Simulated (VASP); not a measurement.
# V4O: single point with PBE

System: V4O, a slab with vacuum.

```
V O
1.0
     2.99718    0.00000    0.00000
     0.00000    2.99718    0.00000
     0.00000    0.00000   21.33338
V O
4 1
Direct
  0.50000 0.50000 0.18750
  0.00000 0.00000 0.25775
  0.50000 0.50000 0.32672
  0.00000 0.00000 0.39063
  0.37500 0.37500 0.57578
```

| Property | Result |
| --- | --- |
| Program | VASP 6.6.1 |
| Task | single point |
| Functional | PBE |
| Potentials or basis | VASP PAW PBE potentials, release 64 (V_sv, O) |
| Cutoff | 520 eV |
| k mesh | 9 × 9 × 1 |
| Occupations | gaussian, width 0.1 eV |
| Spin | no spin polarisation |

```json
{
 "Largest force": "0.574 eV/Å",
 "Band gap on the k mesh": "zero (bands 29 and 30 overlap by 0.29 eV)"
}
```

Forces on the atoms (eV/Å):
```
V    0.000  0.000  0.547
V   -0.001 -0.001 -0.574
V   -0.003 -0.003 -0.074
V    0.011  0.011  0.501
O   -0.007 -0.007 -0.399
```

Levels at points of the mesh, in eV from the Fermi level:
```
           k point  band 26  band 27  band 28  band 29  band 30  band 31  band 32  band 33
(0.00, 0.00, 0.00)     0.00     0.14     0.14     0.18     0.26     0.26     0.35     0.35
```

Run time: 5.3 min on 1 thread of AMD EPYC 9R45 96-Core Processor (Zen 5), on a shared host, peak memory 0.33 GiB.

Caveat: the run has no spin polarisation. With open d or f shells a metallic result of PBE can be an artefact of self-interaction; +U or a hybrid may open a gap.
